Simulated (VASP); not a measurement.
## Os: electric field gradients with PBEsol

Os:

```
Os
1.0
     2.77008    0.00000    0.00000
    -1.38504    2.39896    0.00000
     0.00000    0.00000    4.37654
Os
2
Direct
  0.33333 0.66667 0.25000
  0.66667 0.33333 0.75000
```

```json
{
 "Program": "VASP 6.6.1",
 "Task": "electric field gradients",
 "Functional": "PBEsol",
 "Potentials or basis": "VASP PAW PBE potentials, release 64 (Os)",
 "Cutoff": "520 eV",
 "k mesh": "15 × 15 × 9",
 "Occupations": "fermi-dirac, width 0.05 eV",
 "Spin": "no spin polarisation",
 "Dipole correction": "no",
 "Further INCAR settings": "ALGO = Normal; EDIFF = 1e-08; NBANDS = 15"
}
```

```yaml
Pressure: -17.8 GPa
Band_gap_on_the_k_mesh: zero (bands 8 and 9 overlap by 3.59 eV)
Largest_electric_field_gradient_by_atom: Os -75.0 V/Å²
```

Stress tensor (GPa, compression positive):
```
-17.56   0.00   0.00
  0.00 -17.56   0.00
  0.00   0.00 -18.24
```

Levels at points of the mesh, in eV from the Fermi level:
```csv
k point,band 4,band 5,band 6,band 7,band 8,band 9,band 10,band 11,band 12,band 13
"(0.00, 0.00, 0.00)",-2.88,-2.65,-2.09,-2.09,-1.47,-1.47,0.01,1.61,1.61,8.59
```

Electric field gradients, principal values (V/Å²):
```csv
atom,least,middle,greatest (by size)
1 Os,37.475,37.475,-74.950
2 Os,37.475,37.475,-74.950
```

Run time: 66 s on 1 thread of Intel Xeon 8481C, on a shared host, peak memory 0.19 GiB.

Caveat: the cell stands under tension; without QUAD_EFG the Cq values of the log hold for a quadrupole moment of 1 mb, not for the nuclei; the PAW data sets were made with another functional, which shifts forces and pressure a little; spin-orbit coupling is left out, which moves the levels of the heavy elements.
